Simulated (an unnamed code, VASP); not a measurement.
## CuO: VASP beside the unnamed code

```
Cu O
1.0
     1.99097   -2.15355    0.00000
     1.99097    2.15355    0.00000
     0.00000    0.00000    5.15593
Cu O
2 2
Direct
  0.00000 0.50000 0.00000
  0.50000 0.00000 0.50000
  0.50000 0.50000 0.25000
  0.50000 0.50000 0.75000
```

Alike in both runs: task single point; functional r2SCAN; k mesh 12 × 12 × 8; occupations gaussian, width 0.1 eV; collinear spin.

|  | VASP | unnamed code |
| --- | --- | --- |
| version | VASP 6.6.1 | unnamed code |
| potentials or method | VASP PAW PBE potentials, release 64 (Cu, O) | scalar-relativistic, plane waves, PAW |
| plane-wave cutoff (eV) | 520 | 500 |
| valence electrons in the cell | 34 | 50 |

The unnamed code gave:

* gap on the k mesh at the Fermi level (eV): none
* pressure (GPa): -4.1
* traceless stress, the component that is largest in VASP (GPa): 0.13
* net moment per atom (μB): 0.47
* size of the moment on the site where the two differ most (μB): 0.62

Q: What did VASP give for the same quantities?

A: gap on the k mesh at the Fermi level (eV): none; pressure (GPa): -4.1; traceless stress, the component that is largest in VASP (GPa): 0.73; net moment per atom (μB): 0.00; size of the moment on the site where the two differ most (μB): 0.00.

The net moments are unlike, so the other rows may belong to different states. VASP's potentials were made for PBE, not for r2SCAN. Site moments also hang on the region over which each program counts them. A gap of «none» marks a metal or a gap that the smearing closes. VASP's potentials hold 34 valence electrons a cell and the unnamed code's 50, so a difference there can come from the potentials and not from the codes. The unnamed code's warnings: stability check not made.

Run times:

- unnamed code: 229 s of wall time on 1 thread of an Intel Xeon at 2.5 GHz (Skylake/Cascade Lake), started by `dft run input.yaml --threads 1 --pin off --max-ram 2560MiB --backend cpu --events-out ev --progress --plain --runs-dir out`.

Each time is that of a single run on a host shared with other jobs, which can slow it. A run may also have computed things that aren't shown. The unnamed code was a development build. These times show the scale of the cost.
